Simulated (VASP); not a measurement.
**Ni: single point with PBEsol**

The system is Ni.

```
CELL_PARAMETERS angstrom
0.00000 1.76900 1.76900
1.76900 0.00000 1.76900
1.76900 1.76900 0.00000
ATOMIC_POSITIONS crystal
Ni 0.00000 0.00000 0.00000
```

```yaml
Program: VASP 6.6.1
Task: single point
Functional: PBEsol
Potentials_or_basis: VASP PAW PBE potentials, release 64 (Ni)
Cutoff: 600 eV
k_mesh: 13 × 13 × 13
Occupations: gaussian, width 0.1 eV
Spin: collinear spin, ferromagnetic start
Starting_moments: "[0.24] μB"
Fixed_moment: 0.24 μB
Dipole_correction: no
Further_INCAR_settings: ALGO = Normal; EDIFF = 1e-06; NBANDS = 15
```

The pressure is -13.5 GPa and the net moment is 0.24 μB per cell. The site moments are Ni +0.25 μB and the valence electrons inside the program's atomic spheres are Ni 9.29.

Wall time 41 s on 1 thread of Intel Xeon 8481C, with other jobs on the host, peak memory 0.15 GiB.

Caveat: the cell stands under tension; the PAW data sets were made with another functional, which shifts forces and pressure a little; the total moment is fixed, so each spin has its own Fermi level and the state may be an excited one.
